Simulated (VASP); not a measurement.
As: single point with r2SCAN

Crystal: As.

```xyz
2
Lattice="1.8751 1.0826 3.7408 -1.8751 1.0826 3.7408 0.0000 -2.1651 3.7408" Properties=species:S:1:pos:R:3 pbc="T T T"
As    0.0000    0.0000    8.7125
As    0.0000    0.0000    2.5100
```

```
Program             : VASP 6.6.1
Task                : single point
Functional          : r2SCAN
Potentials or basis : VASP PAW PBE potentials, release 64 (As)
Cutoff              : 550 eV
k mesh              : 8 × 8 × 8
Occupations         : methfessel-paxton, width 0.05 eV
Spin                : no spin polarisation
```

- Pressure: 0.1 GPa
- Largest force: 0.043 eV/Å
- Band gap on the k mesh: zero (bands 5 and 6 overlap by 0.40 eV)

Forces on the atoms (eV/Å):
```
As   0.000  0.000 -0.043
As   0.000  0.000  0.043
```

Levels at points of the mesh, in eV from the Fermi level:
| k point | band 1 | band 2 | band 3 | band 4 | band 5 | band 6 | band 7 | band 8 | band 9 | band 10 |
| --- | --- | --- | --- | --- | --- | --- | --- | --- | --- | --- |
| (0.00, 0.00, 0.00) | -15.72 | -6.65 | -3.03 | -2.27 | -2.27 | 1.26 | 2.57 | 2.57 | 7.47 | 7.47 |
| (0.50, 0.00, 0.00) | -13.01 | -11.53 | -3.60 | -3.40 | -0.93 | -0.32 | 0.35 | 1.68 | 8.30 | 8.91 |
| (0.50, 0.50, 0.00) | -13.00 | -10.49 | -6.02 | -4.41 | -4.31 | 1.42 | 4.98 | 6.56 | 6.97 | 10.73 |
| (0.50, 0.50, 0.50) | -14.80 | -10.21 | -2.06 | -2.06 | -0.49 | 0.98 | 0.98 | 1.70 | 8.11 | 10.23 |

Wall time 2.8 min on 1 thread of Intel Xeon 8481C (shared host), peak memory 0.22 GiB.

Caveat: the PAW data sets were made with another functional, which shifts forces and pressure a little.
